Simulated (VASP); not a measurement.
Li2O, 3 atoms in the cell. The structure is cubic, space group Fm-3m (No. 225). The conventional cell has a = 4.591 Å, b = 4.591 Å, c = 4.591 Å, α = 90.00°, β = 90.00°, γ = 90.00°. Within 2.6 Å of O (site symmetry m-3m) lie 8 Li at 1.99 Å. Li (site symmetry -43m) has 4 O at 1.99 Å and 6 Li at 2.30 Å within 2.6 Å. 

```yaml
Program: VASP 6.6.1
Task: single point
Functional: PBEsol
Potentials_or_basis: VASP PAW PBE potentials, release 64 (O, Li_sv)
Cutoff: 750 eV
k_mesh: 10 × 10 × 10
Occupations: fermi-dirac, width 0.05 eV
Spin: no spin polarisation
Dipole_correction: no
Further_INCAR_settings: ALGO = Normal; EDIFF = 1e-06; NBANDS = 13
```

Potentials or basis: VASP PAW PBE potentials, release 64 (O, Li_sv).

Launch:

```bash
$ cat potpaw_PBE.64/O/POTCAR potpaw_PBE.64/Li_sv/POTCAR > POTCAR
$ mpirun -np 1 vasp_std > vasp.out
```

Hardware: 1 thread of Intel(R) Xeon(R) Platinum 8488C (Sapphire Rapids) (shared host).

Question: How long does it take, and how much memory?

Answer: Run time: 27 s on 1 thread of Intel(R) Xeon(R) Platinum 8488C (Sapphire Rapids), with other jobs on the host, peak memory 0.17 GiB. Counts: scf iterations 12, k points 47.
